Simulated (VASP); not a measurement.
Wanted: the native input for a VASP 6.6.1 run.

```yaml
Task: single point
Functional: PBE
Potentials_or_basis: VASP PAW PBE potentials, release 64 (In_d)
Cutoff: 520 eV
k_mesh: 18 × 18 × 18
Occupations: gaussian, width 0.15 eV
Spin: no spin polarisation
Dipole_correction: no
Further_INCAR_settings: ALGO = Fast; EDIFF = 1e-07; NBANDS = 12
```

The structure of In lies in POSCAR:

```
In
1.0
   -1.7629112478      1.7629112478      2.2246466866
    1.7629112478     -1.7629112478      2.2246466866
    1.6273026902      1.6273026902     -2.2246466866
In
1
Direct
    0.0000000000      0.0000000000      0.0000000000
```

This cell differs from its parent crystal: engineering shear strain xy -0.0800, normal strain along z -0.0700.

The input as run:

INCAR

```
SYSTEM = In
PREC = Accurate
ENCUT = 520
EDIFF = 1E-7
ISMEAR = 0
SIGMA = 0.15
LREAL = .False.
LASPH = .True.
NELM = 60
ALGO = Fast
ISIF = 2
LWAVE = .False.
LCHARG = .True.
GGA = PE
LELF = .True.
LVHAR = .True.
NBANDS = 12
```

KPOINTS

```
Automatic mesh
0
Gamma
  18 18 18
  0 0 0
```

Potentials or basis: VASP PAW PBE potentials, release 64 (In_d).

Launch:

```sh
$ cat potpaw_PBE.64/In_d/POTCAR > POTCAR
$ mpirun -np 1 vasp_std > vasp.out
```

Results of the run:

* Pressure: 3.1 GPa
* Band gap on the k mesh: zero (an odd number of electrons rules out a gap without spin polarisation)

Caveat: the cell differs from its parent crystal (engineering shear strain xy -0.0800, normal strain along z -0.0700); the cell stands under pressure; spin-orbit coupling is left out, which moves the levels of the heavy elements.

It took 6.2 min on 1 thread of Oxide Virtual Turin-like Processor (shared host), peak memory 0.32 GiB.
